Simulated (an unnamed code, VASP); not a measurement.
Ca2Ag2O in VASP and in the unnamed code

File INCAR:

```
SYSTEM = Ca2Ag2O
PREC = Accurate ; ENCUT = 600
EDIFF = 1E-6 ; ISMEAR = 0
SIGMA = 0.1 ; LREAL = .False.
LASPH = .True. ; NELM = 60
ALGO = Normal ; ISIF = 3
LWAVE = .False. ; LCHARG = .False.
GGA = PE ; IBRION = 2
NSW = 90 ; EDIFFG = -0.04
```

The input KPOINTS:

```
Automatic mesh
0
Gamma
  4 4 4
  0 0 0
```

POSCAR

```
Ca2Ag2O
1.0
    0.0000000000      4.6287325800      4.6287325800
    4.6287325800      0.0000000000      4.6287325800
    4.6287325800      4.6287325800      0.0000000000
Ca Ag O
4 4 2
Direct
    0.6250000000      0.6250000000      0.6250000000
    0.6250000000      0.6250000000      0.1250000000
    0.6250000000      0.1250000000      0.6250000000
    0.1250000000      0.6250000000      0.6250000000
    0.1250000000      0.1250000000      0.1250000000
    0.1250000000      0.1250000000      0.6250000000
    0.1250000000      0.6250000000      0.1250000000
    0.6250000000      0.1250000000      0.1250000000
    0.2500000000      0.2500000000      0.2500000000
    0.0000000000      0.0000000000      0.0000000000
```

Input for the unnamed code:

```yaml
crystal:
  lattice:
    - [0.0, 4.62873258, 4.62873258]
    - [4.62873258, 0.0, 4.62873258]
    - [4.62873258, 4.62873258, 0.0]
  atoms:
    - { symbol: Ca, position: [0.625, 0.625, 0.625] }
    - { symbol: Ca, position: [0.625, 0.625, 0.125] }
    - { symbol: Ca, position: [0.625, 0.125, 0.625] }
    - { symbol: Ca, position: [0.125, 0.625, 0.625] }
    - { symbol: Ag, position: [0.125, 0.125, 0.125] }
    - { symbol: Ag, position: [0.125, 0.125, 0.625] }
    - { symbol: Ag, position: [0.125, 0.625, 0.125] }
    - { symbol: Ag, position: [0.625, 0.125, 0.125] }
    - { symbol: O, position: [0.25, 0.25, 0.25] }
    - { symbol: O, position: [0.0, 0.0, 0.0] }
basis:
  ecutwfc: 420
kpoints:
  mp_grid: { grid: [4, 4, 4] }
hamiltonian:
  xc: pbe
scf:
  occupations: { method: gaussian, width: 0.1 }
  lower_state_search: "off"
output:
  forces: true
  stress: true
  eigenvalues: true
relax:
  adjacent_minimum: "off"
  f_tol: 0.04
  max_steps: 70
  cell: { stress_tol: 0.4 }
```

Alike in both runs: task relaxation of cell and atoms; functional PBE; k mesh 4 × 4 × 4; occupations gaussian, width 0.1 eV; no spin polarisation.

|  | VASP | unnamed code |
| --- | --- | --- |
| version | VASP 6.6.1 | unnamed code |
| potentials or method | VASP PAW PBE potentials, release 64 (Ca_sv, Ag, O), cutoff 600 eV | scalar-relativistic, plane waves, PAW |
| valence electrons in the cell | 96 | 128 |

|  | VASP | unnamed code | unnamed code less VASP |
| --- | --- | --- | --- |
| gap on the k mesh at the Fermi level, each at its own relaxed structure (eV) | none | none | - |
| relaxed volume (Å³/atom) | 25.77 | 25.76 | -0.008 |
| relaxed length of the cell vector where the two differ most in proportion (Å) | 7.143 | 7.142 | -0.0008 |

A gap of «none» marks a metal or a gap that the smearing closes. VASP's potentials hold 96 valence electrons a cell and the unnamed code's 128, so a difference there can come from the potentials and not from the codes.

Noted on VASP's run: the volume moved by over 15 %.

Run times:

- unnamed code: 68 s of wall time on 1 thread of an Intel Xeon Platinum 8259CL (Skylake/Cascade Lake), started by `dft run input.yaml --threads 1 --pin off --max-ram 2560MiB --backend cpu --events-out ev --progress --plain --runs-dir out`.

Each time is that of a single run on a host shared with other jobs, which can slow it. The unnamed code's time covers its whole relaxation, of 7 steps. The unnamed code was a development build. These times show the scale of the cost.
